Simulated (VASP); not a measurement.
# RaB (P-6m2) in VASP: notebook

Runs on RaB. Level: PBEsol. Tasks: single point.

All numbers are computed with VASP 6.6.1; they aren't measurements. Logs are shortened: lines on timing, memory, paths and dates and some standing lists are left out, and cuts for length are marked.

**1. The cell of the first run**

Symmetry: P-6m2, No. 187, hexagonal system. Conventional cell: a = 4.233 Å, b = 4.233 Å, c = 3.770 Å, α = 90.00°, β = 90.00°, γ = 120.00°. Within 4.3 Å of Ra (site symmetry -6m2) lie 6 B at 3.09 Å and 8 Ra at 3.77 to 4.23 Å. Within 4.3 Å of B (site symmetry -6m2) lie 6 Ra at 3.09 Å and 8 B at 3.77 to 4.23 Å.

**2. Single point, PBEsol (29.24 Å³/atom)**

INCAR

```
ALGO     = Normal         # electronic algorithm
EDIFF    = 1E-6           # SCF threshold, eV
ENCUT    = 500            # plane-wave cutoff, eV
GGA      = PS             # functional
GGA_COMPAT= F            
ISIF     = 2              # what is computed and relaxed
ISMEAR   = 0              # smearing method
LASPH    = T              # aspherical terms in the spheres
LCHARG   = F              # write CHGCAR
LREAL    = F              # projectors in reciprocal space
LWAVE    = F              # write WAVECAR
NBANDS   = 14             # bands
NELM     = 120            # most SCF steps
PREC     = Accurate       # precision mode
SIGMA    = 0.05           # smearing width, eV
```

KPOINTS

```
k-points
0
Gamma
  6 6 4
```

POSCAR

```
RaB
1.0
    4.2327907899      0.0000000000      0.0000000000
   -2.1163953950      3.6657043530      0.0000000000
    0.0000000000      0.0000000000      3.7695083325
Ra B
1 1
Direct
    0.0000000000      0.0000000000      0.0000000000
    0.6666666667      0.3333333333      0.5000000000
```

Potentials or basis: VASP PAW PBE potentials, release 64 (Ra_sv, B).

Run with:

```sh
$ cat potpaw_PBE.64/Ra_sv/POTCAR potpaw_PBE.64/B/POTCAR > POTCAR
$ mpirun -np 1 vasp_std > vasp.out
```

OUTCAR:

```text
EDIFF = 1E-6
   ENCUT = 500
   GGA = PS
   ISIF = 2
   ISMEAR = 0
   LASPH = T
   LREAL = F
   NELM = 120
   PREC = Accurate

 ion  position               nearest neighbor table
   1  0.000  0.000  0.000-
   2  0.667  0.333  0.500-

  LATTYP: Found a hexagonal cell.
 ALAT       =     4.2327907899
 C/A-ratio  =     0.8905491718

  Lattice vectors:

 A1 = (   4.2327907899,   0.0000000000,   0.0000000000)
 A2 = (  -2.1163953950,   3.6657043530,   0.0000000000)
 A3 = (   0.0000000000,   0.0000000000,   3.7695083325)

Analysis of symmetry for initial positions (statically):
=====================================================================
 Subroutine PRICEL returns:
 Original cell was already a primitive cell.

 Routine SETGRP: Setting up the symmetry group for a
 hexagonal supercell.

 Subroutine GETGRP returns: Found 12 space group operations
 (whereof 12 operations were pure point group operations)
 out of a pool of 24 trial point group operations.

The static configuration has the point symmetry D_3h.

Analysis of symmetry for dynamics (positions and initial velocities):
=====================================================================
 Subroutine PRICEL returns:
 Original cell was already a primitive cell.

 Routine SETGRP: Setting up the symmetry group for a
 hexagonal supercell.

 Subroutine GETGRP returns: Found 12 space group operations
 (whereof 12 operations were pure point group operations)
 out of a pool of 24 trial point group operations.

The dynamic configuration has the point symmetry D_3h.

 Subroutine INISYM returns: Found 12 space group operations
 (whereof 12 operations are pure point group operations),
 and found     1 'primitive' translations

----------------------------------------------------------------------------------------

                                     Primitive cell

  volume of cell :      58.4883

  direct lattice vectors                    reciprocal lattice vectors
     4.232790790  0.000000000  0.000000000     0.236250750  0.136399434  0.000000000
    -2.116395395  3.665704353  0.000000000     0.000000000  0.272798869  0.000000000
     0.000000000  0.000000000  3.769508333     0.000000000  0.000000000  0.265286587

  length of vectors
     4.232790790  4.232790790  3.769508333     0.272798869  0.272798869  0.265286587

  position of ions in fractional coordinates (direct lattice)
     0.000000000  0.000000000  0.000000000
     0.666666667  0.333333333  0.500000000

  ion indices of the primitive-cell ions
   primitive index   ion index
                 1           1
                 2           2

----------------------------------------------------------------------------------------

 KPOINTS: k-points

Automatic generation of k-mesh.
 Grid dimensions read from file:
 generate k-points for:    6    6    4

 Generating k-lattice:

  Cartesian coordinates                     Fractional coordinates (reciprocal lattice)
     0.039375125  0.022733239  0.000000000     0.166666667  0.000000000  0.000000000
     0.000000000  0.045466478  0.000000000     0.000000000  0.166666667  0.000000000
     0.000000000  0.000000000  0.066321647     0.000000000  0.000000000  0.250000000

  Length of vectors
     0.045466478  0.045466478  0.066321647

  Shift w.r.t. Gamma in fractional coordinates (k-lattice)
     0.000000000  0.000000000  0.000000000

 Subroutine IBZKPT returns following result:
 ===========================================

 Found     21 irreducible k-points:

 Following reciprocal coordinates:
            Coordinates               Weight
  0.000000  0.000000  0.000000      1.000000
  0.166667 -0.000000  0.000000      6.000000
  0.333333 -0.000000  0.000000      6.000000
  0.500000  0.000000  0.000000      3.000000
  0.166667  0.166667  0.000000      6.000000
  0.333333  0.166667  0.000000     12.000000
[... 13 lines left out ...]
  0.333333  0.166667  0.500000     12.000000
  0.333333  0.333333  0.500000      2.000000
   k-points           NKPTS =     21   k-points in BZ     NKDIM =     21   number of bands    NBANDS=     14
   number of dos      NEDOS =    301   number of ions     NIONS =      2
   total plane-waves  NPLWV =  28672
   dimension x,y,z NGX =    32 NGY =   32 NGZ =   28
   dimension x,y,z NGXF=    64 NGYF=   64 NGZF=   56
   ions per type =               1   1
   NGX,Y,Z   is equivalent  to a cutoff of  12.57, 12.57, 12.35 a.u.
   NGXF,Y,Z  is equivalent  to a cutoff of  25.14, 25.14, 24.70 a.u.
 SYSTEM =  unknown system
   PREC   = accura    normal or accurate (medium, high low for compatibility)
   ISTART =      0    job   : 0-new  1-cont  2-samecut
   ICHARG =      2    charge: 1-file 2-atom 10-const
   ISPIN  =      1    spin polarized calculation?
   LNONCOLLINEAR =      F non collinear calculations
   LSORBIT =      F    spin-orbit coupling
   LASPH  =      T    aspherical Exc in radial PAW
   ENCUT  =  500.0 eV  36.75 Ry    6.06 a.u.   7.72  7.72  6.87*2*pi/ulx,y,z
   NELM   =    120;   NELMIN=  2; NELMDL= -5     # of ELM steps
   EDIFF  = 0.1E-05   stopping-criterion for ELM
   LREAL  =      F    real-space projection
   EDIFFG = 0.1E-04   stopping-criterion for IOM
   NSW    =      0    number of steps for IOM
   IBRION =     -1    ionic relax: 0-MD 1-quasi-New 2-CG
   NFREE  =      0    steps in history (QN), initial steepest desc. (CG)
   ISIF   =      2    stress and relaxation
   ISYM   =      2    0-nonsym 1-usesym 2-fastsym
   POTIM  = 0.5000    time-step for ionic-motion
   TEBEG  =    0.0;   TEEND  =   0.0 temperature during run
   PSTRESS=    0.0 pullay stress
   NELECT =      13.0000    total number of electrons
   NUPDOWN=      -1.0000    fix difference up-down
   EMIN   =  10.00;   EMAX   =-10.00  energy-range for DOS
[... 5 lines left out ...]
     AMIX     =   0.40;   BMIX     =  1.00
     AMIX_MAG =   1.60;   BMIX_MAG =  1.00
  volume/ion in A,a.u.               =      29.24       197.35
  Fermi-wavevector in a.u.,A,eV,Ry     =   0.991668  1.873981 13.380043  0.983405
  Thomas-Fermi vector in A             =   2.123426
   LORBIT       =      0    0 simple, 1 ext, 2 COOP (PROOUT), +10 PAW based schemes
   GGA     = PS    functional components
   LHFCALC =     F    Hartree Fock is set to
   AEXX    =    0.0000 exact exchange contribution
   IVDW    =     0    specifies the selected vdW correction
   LEPSILON=     F    determine dielectric tensor
   LRPA    =     F    only Hartree local field effects (RPA)
 non-spin polarized calculation
 Gauss-broadening in eV      SIGMA  =   0.05
  energy-cutoff  :      500.00
  volume of cell :       58.49
 maximum number of plane-waves:      1508
 NGX is ok and might be reduce to    32
   NGX = 15   NGY = 15   NGZ = 13

 number of electron      13.0000001 magnetization

 Free energy of the ion-electron system (eV)
  ---------------------------------------------------
  ext. energy  EPLUGINS =         0.00000000
  ---------------------------------------------------
  free energy    TOTEN  =        -5.95369459 eV

  energy without entropy =       -5.95163749  energy(sigma->0) =       -5.95266604

 E-fermi :   3.6198     XC(G=0):  -9.2991

 val. band max:        3.6127578903   @ k =   0.3333  -0.0000   0.5000
 cond. band min:       3.6342866415   @ k =   0.3333   0.3333   0.2500
 fundamental gap:      0.0215287512
 Fermi energy:         3.6198114188

 k-point     1 :       0.0000    0.0000    0.0000
  band No.  band energies     occupation
      1     -25.8885      2.00000
      2      -7.3245      2.00000
      3      -7.3245      2.00000
      4      -7.0823      2.00000
      5      -2.9464      2.00000
      6       3.6798      0.08967
      7       3.6798      0.08967
      8       4.6192      0.00000
      9       5.4456      0.00000
     10       6.5399      0.00000
     11       9.3424      0.00000
     12       9.3424      0.00000
     13      11.2126      0.00000
     14      11.2126      0.00000

 k-point     2 :       0.1667   -0.0000    0.0000
  band No.  band energies     occupation
      1     -25.8738      2.00000
      2      -7.7137      2.00000
      3      -7.3958      2.00000
      4      -7.0406      2.00000
      5      -2.4475      2.00000
      6       2.9900      2.00000
      7       3.9596      0.00000
      8       4.9568      0.00000
      9       5.1125      0.00000
     10       7.5524      0.00000
     11       8.6783      0.00000
     12       9.2978      0.00000
     13      10.8961      0.00000
     14      11.1117      0.00000

 k-point     3 :       0.3333   -0.0000    0.0000
  band No.  band energies     occupation
      1     -25.8443      2.00000
      2      -8.3311      2.00000
      3      -7.5324      2.00000
      4      -6.9549      2.00000
      5      -1.6186      2.00000
      6       2.3159      2.00000
      7       4.4921      0.00000
      8       4.5425      0.00000
      9       5.2036      0.00000
     10       7.8708      0.00000
     11       9.6914      0.00000
     12       9.9531      0.00000
     13      10.4560      0.00000
     14      10.4971      0.00000
[... 273 lines left out ...]
 k-point    20 :       0.3333    0.1667    0.5000
  band No.  band energies     occupation
      1     -25.7224      2.00000
      2      -8.6056      2.00000
      3      -8.0047      2.00000
      4      -7.4697      2.00000
      5      -1.7893      2.00000
      6       2.1726      2.00000
      7       3.0342      2.00000
      8       4.5930      0.00000
      9       6.7292      0.00000
     10       8.9086      0.00000
     11      10.2011      0.00000
     12      10.7853      0.00000
     13      11.7397      0.00000
     14      11.9797      0.00000

 k-point    21 :       0.3333    0.3333    0.5000
  band No.  band energies     occupation
      1     -25.7154      2.00000
      2      -8.5520      2.00000
      3      -7.8891      2.00000
      4      -7.7547      2.00000
      5      -1.8804      2.00000
      6       1.6598      2.00000
      7       3.4385      2.00000
      8       5.1930      0.00000
      9       7.1802      0.00000
     10       9.0499      0.00000
     11       9.7341      0.00000
     12       9.8752      0.00000
     13      11.6499      0.00000
     14      12.5096      0.00000

------------------------ aborting loop because EDIFF is reached ----------------------------------------

  FORCE on cell =-STRESS in cart. coord.  units (eV):
  Direction    XX          YY          ZZ          XY          YZ          ZX
  --------------------------------------------------------------------------------------
  -------------------------------------------------------------------------------------
  Total        0.0051546      0.0051546     -0.0031377     -0.0000000      0.0000000      0.0000000
  in kB        0.1411993      0.1411993     -0.0859521     -0.0000000      0.0000000      0.0000000
  external PRESSURE =       0.0654822 kB  Pullay stress =       0.0000000 kB

 VOLUME and BASIS-vectors are now :
 -----------------------------------------------------------------------------
  energy-cutoff  :      500.00
  volume of cell :       58.49
      direct lattice vectors                 reciprocal lattice vectors
     4.232790790  0.000000000  0.000000000     0.236250750  0.136399434  0.000000000
    -2.116395395  3.665704353  0.000000000     0.000000000  0.272798869  0.000000000
     0.000000000  0.000000000  3.769508333     0.000000000  0.000000000  0.265286587

 POSITION                                       TOTAL-FORCE (eV/Angst)
 -----------------------------------------------------------------------------------
      0.00000      0.00000      0.00000         0.000000      0.000000      0.000000
      2.11640      1.22190      1.88475        -0.000000     -0.000000      0.000000
 -----------------------------------------------------------------------------------
    total drift:                               -0.000000      0.000000      0.000000

  FREE ENERGIE OF THE ION-ELECTRON SYSTEM (eV)
  ---------------------------------------------------
  free  energy   TOTEN  =        -5.9536945889 eV

  energy  without entropy=       -5.9516374936  energy(sigma->0) =       -5.95266604
```

It took 14 s on 1 thread of AMD EPYC 7R13 (Zen 3), shared host; peak memory 0.16 GiB.

What came out:

```
Free energy            : -5.9537 eV
Pressure               : 0.0 GPa
Band gap on the k mesh : zero (an odd number of electrons rules out a gap without spin polarisation)
```

Caveat: the k points lie up to 0.42 Å⁻¹ apart, too coarse for converged energies and pressures of a metal; the PAW data sets were made with another functional, which shifts forces and pressure a little; spin-orbit coupling is left out, which moves the levels of the heavy elements; an odd number of electrons without spin polarisation forces a metal; a magnetic or distorted state may lie lower.

**3. Single point, PBEsol (29.24 Å³/atom)**

INCAR

```
SYSTEM = RaB
  PREC = Accurate
  ENCUT = 500
  EDIFF = 1E-6
  ISMEAR = 0
  SIGMA = 0.05
  LREAL = .False.
  LASPH = .True.
  NELM = 120
  ALGO = Normal
  ISIF = 2
  LWAVE = .False.
  LCHARG = .False.
  GGA = PS
  NBANDS = 14
  GGA_COMPAT = .False.
```

KPOINTS

```
Automatic mesh
0
Gamma
  6 6 4
  0 0 0
```

POSCAR

```
RaB
1.0
    4.2356737115      0.0000000000      0.0000000000
   -2.1178368558      3.6682010363      0.0000000000
    0.0000000000      0.0000000000      3.7638442420
Ra B
1 1
Direct
    0.0000000000      0.0000000000      0.0000000000
    0.6666666667      0.3333333333      0.5000000000
```

Potentials or basis: VASP PAW PBE potentials, release 64 (Ra_sv, B).

Run with:

```sh
$ cat potpaw_PBE.64/Ra_sv/POTCAR potpaw_PBE.64/B/POTCAR > POTCAR
$ mpirun -np 1 vasp_std > vasp.out
```

It took 14 s on 1 thread of AMD EPYC 7R13 (Zen 3), shared host; peak memory 0.16 GiB.

The run converged. Its results:

| Quantity | Value |
| --- | --- |
| Free energy | -5.9537 eV |
| Pressure | 0.0 GPa |
| Band gap on the k mesh | zero (an odd number of electrons rules out a gap without spin polarisation) |

Stress tensor (GPa, compression positive):
```
-0.02  0.00  0.00
 0.00 -0.02  0.00
 0.00  0.00  0.07
```

Levels at points of the mesh, in eV from the Fermi level:
| k point | band 4 | band 5 | band 6 | band 7 | band 8 | band 9 |
| --- | --- | --- | --- | --- | --- | --- |
| (0.00, 0.00, 0.00) | -10.69 | -6.57 | 0.05 | 0.05 | 1.00 | 1.84 |
| (0.50, 0.00, 0.00) | -10.52 | -4.89 | -1.44 | 0.69 | 1.11 | 1.27 |
| (0.00, 0.00, 0.50) | -10.72 | -4.05 | -2.31 | 0.36 | 0.36 | 3.71 |
| (0.50, 0.00, 0.50) | -10.94 | -5.47 | -0.93 | -0.54 | -0.20 | 3.60 |

Caveat: the k points lie up to 0.42 Å⁻¹ apart, too coarse for converged energies and pressures of a metal; the PAW data sets were made with another functional, which shifts forces and pressure a little; spin-orbit coupling is left out, which moves the levels of the heavy elements; an odd number of electrons without spin polarisation forces a metal; a magnetic or distorted state may lie lower.

**4. Single point, PBEsol (30.53 Å³/atom)**

This run uses another cell than the first one, of 30.53 Å³/atom.

INCAR

```
SYSTEM = RaB
PREC = Accurate
ENCUT = 500
EDIFF = 1E-6
ISMEAR = 0
SIGMA = 0.05
LREAL = .False.
LASPH = .True.
NELM = 120
ALGO = Normal
ISIF = 2
LWAVE = .False.
LCHARG = .False.
GGA = PS
NBANDS = 14
GGA_COMPAT = .False.
```

KPOINTS is that of step 3.

POSCAR

```
RaB
1.0
    4.2940800181      0.0000000000      0.0000000000
   -2.1470400091      3.7187823816      0.0000000000
    0.0000000000      0.0000000000      3.8240894039
Ra B
1 1
Direct
    0.0000000000      0.0000000000      0.0000000000
    0.6666666667      0.3333333333      0.5000000000
```

Run with:

```sh
$ cat potpaw_PBE.64/Ra_sv/POTCAR potpaw_PBE.64/B/POTCAR > POTCAR
$ mpirun -np 1 vasp_std > vasp.out
```

Run time: 15 s. Hardware: 1 thread of AMD EPYC 7R13 (Zen 3), shared host; peak memory 0.16 GiB.

Results (log left out):

| Property | Result |
| --- | --- |
| Free energy | -5.9443 eV |
| Pressure | -1.2 GPa |
| Band gap on the k mesh | zero (an odd number of electrons rules out a gap without spin polarisation) |

Levels at points of the mesh, in eV from the Fermi level:
| k point | band 4 | band 5 | band 6 | band 7 | band 8 | band 9 |
| --- | --- | --- | --- | --- | --- | --- |
| (0.00, 0.00, 0.00) | -10.79 | -6.48 | 0.10 | 0.10 | 1.05 | 1.76 |
| (0.50, 0.00, 0.00) | -10.65 | -4.90 | -1.45 | 0.69 | 1.06 | 1.29 |
| (0.00, 0.00, 0.50) | -10.82 | -4.15 | -2.25 | 0.40 | 0.40 | 3.66 |
| (0.50, 0.00, 0.50) | -11.02 | -5.39 | -0.88 | -0.47 | -0.21 | 3.43 |

Caveat: the k points lie up to 0.41 Å⁻¹ apart, too coarse for converged energies and pressures of a metal; the PAW data sets were made with another functional, which shifts forces and pressure a little; spin-orbit coupling is left out, which moves the levels of the heavy elements; an odd number of electrons without spin polarisation forces a metal; a magnetic or distorted state may lie lower.

[end of part 1 of 2]

The gap in the log of VASP goes by the Fermi energy; the results here count the filled bands.